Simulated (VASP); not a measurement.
# Y (P6_3/mmc) in VASP: notebook

Runs on Y. Level: LDA. Tasks: single point.

All numbers are computed with VASP 6.6.1; they aren't measurements. Logs are shortened: lines on timing, memory, paths and dates and some standing lists are left out, and cuts for length are marked.

### Step 1. The cell of the first run

Symmetry: P6_3/mmc, No. 194, hexagonal system. The conventional cell has a = 3.539 Å, b = 3.539 Å, c = 5.525 Å, α = 90.00°, β = 90.00°, γ = 120.00°. Within 4.5 Å of Y (site symmetry -6m2) lie 12 Y at 3.44 to 3.54 Å.

### Step 2. Single point, LDA

INCAR reads:

```
SYSTEM = Y
PREC = Accurate
ENCUT = 520
EDIFF = 1E-7
ISMEAR = -1
SIGMA = 0.1
LREAL = .False.
LASPH = .True.
NELM = 60
ALGO = Normal
ISIF = 2
LWAVE = .False.
LCHARG = .False.
GGA = CA
NBANDS = 18
```

KPOINTS reads:

```
regular mesh
0
Gamma
  11 11 6
  0 0 0
```

POSCAR reads:

```
Y
1.0
    3.5392700426      0.0000000000      0.0000000000
   -1.7696350213      3.0650977678      0.0000000000
    0.0000000000      0.0000000000      5.5248319794
Y
2
Direct
    0.3333333333      0.6666666667      0.2500000000
    0.6666666667      0.3333333333      0.7500000000
```

Potentials or basis: VASP PAW LDA potentials, release 64 (Y_sv).

Launch:

```
> cat potpaw_LDA.64/Y_sv/POTCAR > POTCAR
> mpirun -np 1 vasp_std > vasp.out
```

OUTCAR:

```text
SYSTEM = Y
   PREC = Accurate
   ENCUT = 520
   EDIFF = 1E-7
   ISMEAR = -1
   LREAL = .False.
   LASPH = .True.
   NELM = 60
   ISIF = 2
   GGA = CA

 ion  position               nearest neighbor table
   1  0.333  0.667  0.250-   2 3.44   2 3.44   2 3.44   2 3.44   2 3.44   2 3.44
   2  0.667  0.333  0.750-   1 3.44   1 3.44   1 3.44   1 3.44   1 3.44   1 3.44

  LATTYP: Found a hexagonal cell.
 ALAT       =     3.5392700426
 C/A-ratio  =     1.5610088840

  Lattice vectors:

 A1 = (   3.5392700426,   0.0000000000,   0.0000000000)
 A2 = (  -1.7696350213,   3.0650977678,   0.0000000000)
 A3 = (   0.0000000000,   0.0000000000,   5.5248319794)

Analysis of symmetry for initial positions (statically):
=====================================================================
 Subroutine PRICEL returns:
 Original cell was already a primitive cell.

 Routine SETGRP: Setting up the symmetry group for a
 hexagonal supercell.

 Subroutine GETGRP returns: Found 24 space group operations
 (whereof 12 operations were pure point group operations)
 out of a pool of 24 trial point group operations.

The static configuration has the point symmetry D_3d.
 The point group associated with its full space group is D_6h.

Analysis of symmetry for dynamics (positions and initial velocities):
=====================================================================
 Subroutine PRICEL returns:
 Original cell was already a primitive cell.

 Routine SETGRP: Setting up the symmetry group for a
 hexagonal supercell.

 Subroutine GETGRP returns: Found 24 space group operations
 (whereof 12 operations were pure point group operations)
 out of a pool of 24 trial point group operations.

The dynamic configuration has the point symmetry D_3d.
 The point group associated with its full space group is D_6h.

 Subroutine INISYM returns: Found 24 space group operations
 (whereof 12 operations are pure point group operations),
 and found     1 'primitive' translations

----------------------------------------------------------------------------------------

                                     Primitive cell

  volume of cell :      59.9345

  direct lattice vectors                    reciprocal lattice vectors
     3.539270043  0.000000000  0.000000000     0.282544137  0.163126934  0.000000000
    -1.769635021  3.065097768  0.000000000     0.000000000  0.326253867  0.000000000
     0.000000000  0.000000000  5.524831979     0.000000000  0.000000000  0.181000980

  length of vectors
     3.539270043  3.539270043  5.524831979     0.326253867  0.326253867  0.181000980

  position of ions in fractional coordinates (direct lattice)
     0.333333333  0.666666667  0.250000000
     0.666666667  0.333333333  0.750000000

  ion indices of the primitive-cell ions
   primitive index   ion index
                 1           1
                 2           2

----------------------------------------------------------------------------------------

 KPOINTS: regular mesh

Automatic generation of k-mesh.
 Grid dimensions read from file:
 generate k-points for:   11   11    6

 Generating k-lattice:

  Cartesian coordinates                     Fractional coordinates (reciprocal lattice)
     0.025685831  0.014829721  0.000000000     0.090909091 -0.000000000  0.000000000
     0.000000000  0.029659442  0.000000000     0.000000000  0.090909091  0.000000000
     0.000000000  0.000000000  0.030166830     0.000000000  0.000000000  0.166666667

  Length of vectors
     0.029659442  0.029659442  0.030166830

  Shift w.r.t. Gamma in fractional coordinates (k-lattice)
     0.000000000  0.000000000  0.000000000

 Subroutine IBZKPT returns following result:
 ===========================================

 Found     64 irreducible k-points:

 Following reciprocal coordinates:
            Coordinates               Weight
  0.000000  0.000000  0.000000      1.000000
  0.090909  0.000000  0.000000      6.000000
  0.181818  0.000000  0.000000      6.000000
  0.272727  0.000000  0.000000      6.000000
  0.363636  0.000000  0.000000      6.000000
  0.454545  0.000000  0.000000      6.000000
[... 16 lines left out ...]
  0.090909  0.090909  0.166667     12.000000
  0.181818  0.090909  0.166667     24.000000
 [... further k-points ...]
   k-points           NKPTS =     64   k-points in BZ     NKDIM =     64   number of bands    NBANDS=     18
   number of dos      NEDOS =    301   number of ions     NIONS =      2
   total plane-waves  NPLWV =  32928
   dimension x,y,z NGX =    28 NGY =   28 NGZ =   42
   dimension x,y,z NGXF=    56 NGYF=   56 NGZF=   84
   ions per type =               2
   NGX,Y,Z   is equivalent  to a cutoff of  13.15, 13.15, 12.64 a.u.
   NGXF,Y,Z  is equivalent  to a cutoff of  26.30, 26.30, 25.28 a.u.
 SYSTEM =  Y
   PREC   = accura    normal or accurate (medium, high low for compatibility)
   ISTART =      0    job   : 0-new  1-cont  2-samecut
   ICHARG =      2    charge: 1-file 2-atom 10-const
   ISPIN  =      1    spin polarized calculation?
   LNONCOLLINEAR =      F non collinear calculations
   LSORBIT =      F    spin-orbit coupling
   LASPH  =      T    aspherical Exc in radial PAW
   ENCUT  =  520.0 eV  38.22 Ry    6.18 a.u.   6.58  6.58 10.27*2*pi/ulx,y,z
   NELM   =     60;   NELMIN=  2; NELMDL= -5     # of ELM steps
   EDIFF  = 0.1E-06   stopping-criterion for ELM
   LREAL  =      F    real-space projection
   EDIFFG = 0.1E-05   stopping-criterion for IOM
   NSW    =      0    number of steps for IOM
   IBRION =     -1    ionic relax: 0-MD 1-quasi-New 2-CG
   NFREE  =      0    steps in history (QN), initial steepest desc. (CG)
   ISIF   =      2    stress and relaxation
   ISYM   =      2    0-nonsym 1-usesym 2-fastsym
   POTIM  = 0.5000    time-step for ionic-motion
   TEBEG  =    0.0;   TEEND  =   0.0 temperature during run
   PSTRESS=    0.0 pullay stress
   NELECT =      22.0000    total number of electrons
   NUPDOWN=      -1.0000    fix difference up-down
   EMIN   =  10.00;   EMAX   =-10.00  energy-range for DOS
   EFERMI =   0.00;   METHOD = LEGACY
   ISMEAR =    -1;   SIGMA  =   0.10  broadening in eV -4-tet -1-fermi 0-gaus
   EFERMI_NEDOS =   21; number of points for ismear=-14 and -15
   IALGO  =     38    algorithm
   IMIX   =      4    mixing-type and parameters
     AMIX     =   0.40;   BMIX     =  1.00
     AMIX_MAG =   1.60;   BMIX_MAG =  1.00
  volume/ion in A,a.u.               =      29.97       202.23
  Fermi-wavevector in a.u.,A,eV,Ry     =   1.172168  2.215077 18.694117  1.373979
  Thomas-Fermi vector in A             =   2.308601
   LORBIT       =      0    0 simple, 1 ext, 2 COOP (PROOUT), +10 PAW based schemes
   GGA     = CA    functional components
   LHFCALC =     F    Hartree Fock is set to
   AEXX    =    0.0000 exact exchange contribution
   IVDW    =     0    specifies the selected vdW correction
   LEPSILON=     F    determine dielectric tensor
   LRPA    =     F    only Hartree local field effects (RPA)
 non-spin polarized calculation
  energy-cutoff  :      520.00
  volume of cell :       59.93
 maximum number of plane-waves:      1641
 NGX is ok and might be reduce to    28

 number of electron      22.0000000 magnetization

 Free energy of the ion-electron system (eV)
  ---------------------------------------------------
  ext. energy  EPLUGINS =         0.00000000
  ---------------------------------------------------
  free energy    TOTEN  =       -13.95349338 eV

  energy without entropy =      -13.84201735  energy(sigma->0) =      -13.89775536

 E-fermi :   3.2916     XC(G=0): -10.0044

 val. band max:        3.2211915975   @ k =   0.1818   0.1818   0.1667
 cond. band min:       3.2984767642   @ k =   0.3636   0.0909   0.1667
 fundamental gap:      0.0772851668
 Fermi energy:         3.2915863903

 k-point     1 :       0.0000    0.0000    0.0000
  band No.  band energies     occupation
      1     -38.9533      2.00000
      2     -38.8394      2.00000
      3     -19.4911      2.00000
      4     -18.8327      2.00000
      5     -18.8327      2.00000
      6     -18.7090      2.00000
[... 10 lines left out ...]
     17       6.1772      0.00000
     18       6.1772      0.00000

 k-point     2 :       0.0909    0.0000    0.0000
  band No.  band energies     occupation
      1     -38.9471      2.00000
      2     -38.8373      2.00000
      3     -19.4711      2.00000
      4     -18.8736      2.00000
      5     -18.8467      2.00000
      6     -18.7521      2.00000
[... 10 lines left out ...]
     17       5.9390      0.00000
     18       5.9945      0.00000

 k-point     3 :       0.1818    0.0000    0.0000
  band No.  band energies     occupation
      1     -38.9300      2.00000
      2     -38.8320      2.00000
      3     -19.4140      2.00000
      4     -18.9836      2.00000
      5     -18.8828      2.00000
      6     -18.8640      2.00000
[... 10 lines left out ...]
     17       6.2481      0.00000
     18       6.4025      0.00000

 k-point     4 :       0.2727    0.0000    0.0000
  band No.  band energies     occupation
      1     -38.9063      2.00000
      2     -38.8264      2.00000
      3     -19.3293      2.00000
      4     -19.1280      2.00000
      5     -19.0027      2.00000
      6     -18.9275      2.00000
[... 375 lines left out ...]
      4     -19.2444      2.00000
      5     -19.0805      2.00000
      6     -18.9761      2.00000
[... 10 lines left out ...]
     17       8.6356      0.00000
     18       8.8748      0.00000

 k-point    23 :       0.0909    0.0909    0.1667
  band No.  band energies     occupation
      1     -38.9287      2.00000
      2     -38.8405      2.00000
      3     -19.3930      2.00000
      4     -18.9243      2.00000
      5     -18.8958      2.00000
      6     -18.8389      2.00000
[... 10 lines left out ...]
     17       6.2918      0.00000
     18       6.5797      0.00000

 k-point    24 :       0.1818    0.0909    0.1667
  band No.  band energies     occupation
      1     -38.9093      2.00000
      2     -38.8341      2.00000
      3     -19.3436      2.00000
      4     -19.0360      2.00000
      5     -18.9997      2.00000
      6     -18.8944      2.00000
[... 10 lines left out ...]
     17       6.6223      0.00000
     18       7.0870      0.00000

 [... further k-points ...]
[... 5 lines left out ...]
  --------------------------------------------------------------------------------------
  -------------------------------------------------------------------------------------
  Total       -0.0469914     -0.0469914     -0.0357492      0.0000000      0.0000000      0.0000000
  in kB       -1.2561798     -1.2561798     -0.9556522      0.0000000      0.0000000      0.0000000
  external PRESSURE =      -1.1560039 kB  Pullay stress =       0.0000000 kB

 VOLUME and BASIS-vectors are now :
 -----------------------------------------------------------------------------
  energy-cutoff  :      520.00
  volume of cell :       59.93
      direct lattice vectors                 reciprocal lattice vectors
     3.539270043  0.000000000  0.000000000     0.282544137  0.163126934  0.000000000
    -1.769635021  3.065097768  0.000000000     0.000000000  0.326253867  0.000000000
     0.000000000  0.000000000  5.524831979     0.000000000  0.000000000  0.181000980

 POSITION                                       TOTAL-FORCE (eV/Angst)
 -----------------------------------------------------------------------------------
     -0.00000      2.04340      1.38121        -0.000000      0.000000      0.000000
      1.76964      1.02170      4.14362         0.000000      0.000000      0.000000
 -----------------------------------------------------------------------------------
    total drift:                               -0.000000      0.000000     -0.000000

  FREE ENERGIE OF THE ION-ELECTRON SYSTEM (eV)
  ---------------------------------------------------
  free  energy   TOTEN  =       -13.9534933834 eV

  energy  without entropy=      -13.8420173453  energy(sigma->0) =      -13.89775536
```

It took 94 s on 1 thread of Oxide Virtual Turin-like, shared host; peak memory 0.17 GiB.

Results:

```
Free energy            : -13.9535 eV
Pressure               : -0.1 GPa
Band gap on the k mesh : zero (bands 11 and 12 overlap by 1.75 eV)
```

### Step 3. Single point, LDA

INCAR reads:

```
  ALGO = Normal
  EDIFF = 1E-7
  ENCUT = 520
  ISIF = 2
  ISMEAR = -1
  LASPH = True
  LCHARG = False
  LREAL = False
  LWAVE = False
  NBANDS = 18
  NELM = 100
  PREC = Accurate
  SIGMA = 0.1
```

KPOINTS reads:

```
k-points
0
Gamma
  15 15 8
```

POSCAR is that of step 2.

Potentials or basis: VASP PAW LDA potentials, release 64 (Y_sv).

Launch:

```
> cat potpaw_LDA.64/Y_sv/POTCAR > POTCAR
> mpirun -np 1 vasp_std > vasp.out
```

Wall time 3.9 min (1 thread of Oxide Virtual Turin-like, shared host); peak memory 0.22 GiB.

Results (log left out):

```yaml
Free_energy: -13.9524 eV
Pressure: -0.1 GPa
Band_gap_on_the_k_mesh: zero (bands 11 and 12 overlap by 1.72 eV)
```

Stress tensor (GPa, compression positive):
```
-0.14  0.00  0.00
 0.00 -0.14  0.00
 0.00  0.00 -0.03
```

Levels at points of the mesh, in eV from the Fermi level:
```csv
k point,band 7,band 8,band 9,band 10,band 11,band 12,band 13,band 14,band 15,band 16
"(0.00, 0.00, 0.00)",-22.00,-21.95,-4.81,-2.01,1.31,1.76,1.76,2.14,2.45,2.45
"(0.00, 0.00, 0.50)",-22.06,-22.06,-3.24,-3.24,0.99,0.99,1.67,1.67,1.67,1.67
```

The gap in the log of VASP goes by the Fermi energy; the results here count the filled bands.